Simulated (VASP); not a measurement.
PdCl4, 5 atoms in the cell. The structure is monoclinic, space group C2 (No. 5). Conventional cell: a = 11.100 Å, b = 5.794 Å, c = 6.088 Å, α = 90.00°, β = 117.90°, γ = 90.00°. Pd (site symmetry 2) has 4 Cl at 2.08 to 2.09 Å within 2.8 Å. Cl (site symmetry 1) has 1 Pd at 2.08 Å within 2.8 Å. Within 2.8 Å of Cl (site symmetry 1) lie 1 Pd at 2.09 Å. The cell was generated, and may not be a known phase.

| Property | Result |
| --- | --- |
| Program | VASP 6.6.1 |
| Task | relaxation of cell and atoms |
| Functional | PBE |
| Potentials or basis | VASP PAW PBE potentials, release 64 (Pd, Cl) |
| Cutoff | 600 eV |
| k mesh | 3 × 3 × 2 |
| Occupations | gaussian, width 0.15 eV |
| Spin | no spin polarisation |
| Dipole correction | no |
| Further INCAR settings | ALGO = Normal; EDIFF = 1e-07; IBRION = 2; EDIFFG = -0.08; NSW = 36; ISIF = 3 |

Potentials or basis: VASP PAW PBE potentials, release 64 (Pd, Cl).

Launch:

```console
$ cat potpaw_PBE.64/Pd/POTCAR potpaw_PBE.64/Cl/POTCAR > POTCAR
$ mpirun -np 1 vasp_std > vasp.out
```

Hardware: 1 thread of Intel Xeon 8259CL, on a shared host.

**Question.** Estimate the wall time of this run.

**Answer.** Wall time 6.1 min on 1 thread of Intel Xeon 8259CL, with other jobs on the host, peak memory 0.38 GiB. Counts: scf iterations 53, k points 8, ion steps 4.
